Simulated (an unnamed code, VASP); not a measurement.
## TiN in VASP and in the unnamed code

```
Ti N
1.0
     0.00000    2.11626    2.11626
     2.11626    0.00000    2.11626
     2.11626    2.11626    0.00000
Ti N
1 1
Direct
  0.50000 0.50000 0.50000
  0.00000 0.00000 0.00000
```

Alike in both runs: task single point; functional r2SCAN; k mesh 14 × 14 × 14; occupations methfessel-paxton of order 1, width 0.025 eV; collinear spin.

|  | VASP | unnamed code |
| --- | --- | --- |
| version | VASP 6.6.1 | unnamed code |
| potentials or method | VASP PAW PBE potentials, release 64 (Ti_sv, N) | scalar-relativistic, plane waves, PAW |
| plane-wave cutoff (eV) | 520 | 500 |
| valence electrons in the cell | 17 | 17 |

```tsv
	VASP	unnamed code	unnamed code less VASP
pressure (GPa)	1.6	0.0	-1.60
net moment per atom (μB)	0.00	0.02	+0.020
```

VASP's potentials were made for PBE, not for r2SCAN. The unnamed code's warnings: seeded moment not kept, stability check not made.

How long it took:

- unnamed code: 11 s of wall time on 2 threads of an Arm Neoverse V1, started by `dft run input.yaml --threads 2 --pin off --max-ram 2662MiB --backend cpu --events-out ev --progress --plain --runs-dir out`.

Each time is that of a single run on a shared host, so it is rough. A run may also have computed things that aren't shown. The unnamed code was a development build. These times show the scale of the cost.
